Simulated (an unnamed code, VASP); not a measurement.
# Two plane-wave programs on Cd

The input INCAR:

```
PREC = Accurate
ENCUT = 630
EDIFF = 1E-6
ISMEAR = -1
SIGMA = 0.1
LREAL = False
LASPH = True
NELM = 120
ALGO = Normal
ISIF = 2
LWAVE = False
LCHARG = False
GGA = PS
NBANDS = 27
GGA_COMPAT = False
```

The input KPOINTS:

```
Automatic mesh
0
Gamma
  20 20 9
```

Contents of POSCAR:

```
Cd
1.0
    2.8052488838      0.0000000000      0.0000000000
   -1.4026244419      2.4294167973      0.0000000000
    0.0000000000      0.0000000000      5.4879041361
Cd
2
Direct
    0.3333333333      0.6666666667      0.2500000000
    0.6666666667      0.3333333333      0.7500000000
```

Input for the unnamed code:

```yaml
crystal:
  lattice:
    - [2.8052488838, 0.0, 0.0]
    - [-1.4026244419, 2.4294167973, 0.0]
    - [0.0, 0.0, 5.4879041361]
  atoms:
    - { symbol: Cd, position: [0.3333333333, 0.6666666667, 0.25] }
    - { symbol: Cd, position: [0.6666666667, 0.3333333333, 0.75] }
hamiltonian:
  xc: pbesol
  pseudopotentials:
    kind: paw
    paw:
      Cd: "pseudopotentials/Cd.paw"
basis:
  ecutwfc: 420
  fft_grid_basis: typed
kpoints:
  mp_grid: { grid: [20, 20, 9], shift: [0, 0, 0] }
magnetization:
  spin_polarized: false
scf:
  occupations: { method: fermi_dirac, width: 0.1 }
output:
  stress: true
```

Alike in both runs: task single point; functional PBEsol; k mesh 20 × 20 × 9; occupations fermi-dirac, width 0.1 eV; no spin polarisation.

|  | VASP | unnamed code |
| --- | --- | --- |
| version | VASP 6.6.1 | unnamed code |
| potentials or method | VASP PAW PBE potentials, release 64 (Cd_sv_GW) | plane waves (420 eV) with PAW, scalar-relativistic |
| plane-wave cutoff (eV) | 630 | 420 |
| valence electrons in the cell | 40 | 40 |

The unnamed code gave:

```
pressure (GPa)                                                : 11.5
traceless stress, the component that is largest in VASP (GPa) : -4.60
```

Task: Which values does VASP return?

Result: Pressure (GPa): 11.2; traceless stress, the component that is largest in VASP (GPa): -4.61.

VASP's potentials were made for PBE, not for PBEsol, and the unnamed code warns of the same on its side. The functional is the same, so the differences come from potentials, cutoffs and numerics.
